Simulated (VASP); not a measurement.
A run of VASP 6.6.1:

INCAR

```
PREC     = Accurate       # precision mode
ENCUT    = 600            # plane-wave cutoff, eV
EDIFF    = 1E-7           # SCF threshold, eV
ISMEAR   = 0              # smearing method
SIGMA    = 0.02           # smearing width, eV
LREAL    = F              # projectors in reciprocal space
LASPH    = T              # aspherical terms in the spheres
NELM     = 60             # most SCF steps
ALGO     = Normal         # electronic algorithm
ISIF     = 3              # what is computed and relaxed
LWAVE    = F              # write WAVECAR
LCHARG   = F              # write CHGCAR
GGA      = PE             # functional
IBRION   = 2              # ionic algorithm
NSW      = 100            # ionic steps
EDIFFG   = -0.01          # ionic threshold
```

KPOINTS

```
regular mesh
0
Gamma
  4 4 4
```

POSCAR

```
ZrSi3O8
1.0
    3.7659143179     -3.8306158438      0.0000000000
    3.7659143179      3.8306158438      0.0000000000
   -0.0032720180      0.0000000000      7.6247012903
Zr Si O
1 3 8
Direct
    0.4801174501      0.5198825499      0.0000000000
    0.9754780603      0.4762886421      0.7302739457
    0.5237113579      0.0245219397      0.2697260543
    0.0231671557      0.9768328443      0.5000000000
    0.0417592823      0.2402095428      0.6055651790
    0.5314933010      0.8570131396      0.0908184146
    0.1429868604      0.4685066990      0.9091815854
    0.7597904572      0.9582407177      0.3944348210
    0.0374594770      0.7396748245      0.6317270075
    0.5376381298      0.3142775887      0.2083347821
    0.6857224113      0.4623618702      0.7916652179
    0.2603251755      0.9625405230      0.3682729925
```

Potentials or basis: VASP PAW PBE potentials, release 64 (Zr_sv, Si, O).

The run is started by

```sh
$ cat potpaw_PBE.64/Zr_sv/POTCAR potpaw_PBE.64/Si/POTCAR potpaw_PBE.64/O/POTCAR > POTCAR
$ mpirun -np 1 vasp_std > vasp.out
```

Hardware: 1 thread of Intel Xeon 8259CL, on a shared host.

Problem. Estimate the wall time of this run.

Solution. Wall time 2 h on 1 thread of Intel Xeon 8259CL, on a shared host, peak memory 0.57 GiB. Counts: scf iterations 268, k points 24, ion steps 36.
